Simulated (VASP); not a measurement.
Here is a VASP 6.6.1 calculation.

File INCAR:

```
SYSTEM = La2Zr3O
PREC = Accurate
ENCUT = 1340
EDIFF = 1E-7
ISMEAR = 0
SIGMA = 0.1
LREAL = .FALSE.
LASPH = .TRUE.
NELM = 200
ALGO = Normal
ISIF = 3
LWAVE = .FALSE.
LCHARG = .FALSE.
GGA = PE
IBRION = 2
NSW = 90
EDIFFG = -0.04
GGA_COMPAT = .FALSE.
NELMIN = 4
LMAXMIX = 6
```

KPOINTS

```
regular mesh
0
G
  3 3 4
  0 0 0
```

Contents of POSCAR:

```
La2Zr3O
1.0
    5.7807811300      0.0000000000      0.0000000000
   -2.8903905700      5.0063033200      0.0000000000
    0.0000000000      0.0000000000      4.2695786400
La Zr O
2 3 1
Direct
    0.6666666700      0.3333333300      0.4961477200
    0.3333333300      0.6666666700      0.4961477200
    0.0000000000      0.5000000000      0.9950230700
    0.5000000000      0.0000000000      0.9950230700
    0.5000000000      0.5000000000      0.9950230700
    0.0000000000      0.0000000000      0.1926302600
```

Potentials or basis: VASP PAW PBE potentials, release 64 (La, Zr_sv, O_h).

Run with:

```bash
$ cat potpaw_PBE.64/La/POTCAR potpaw_PBE.64/Zr_sv/POTCAR potpaw_PBE.64/O_h/POTCAR > POTCAR
$ mpirun -np 1 vasp_std > vasp.out
```

(1) Estimate the relaxed cell.

(2) What does it give for the space group after relaxing (to 0.1 Å)?

Answers

(1) a = 5.522 Å, b = 5.522 Å, c = 6.166 Å, α = 90.00°, β = 90.00°, γ = 120.00°.

(2) P6/mmm (No. 191).

Caveat: the k points lie up to 0.44 Å⁻¹ apart in the final cell.

Run time: the PBE cell relaxation behind this (6 atoms in its input) took 86 min of wall time on one MPI rank of Intel Xeon 6975P-C (Granite Rapids). The host was shared, so the time is rough.
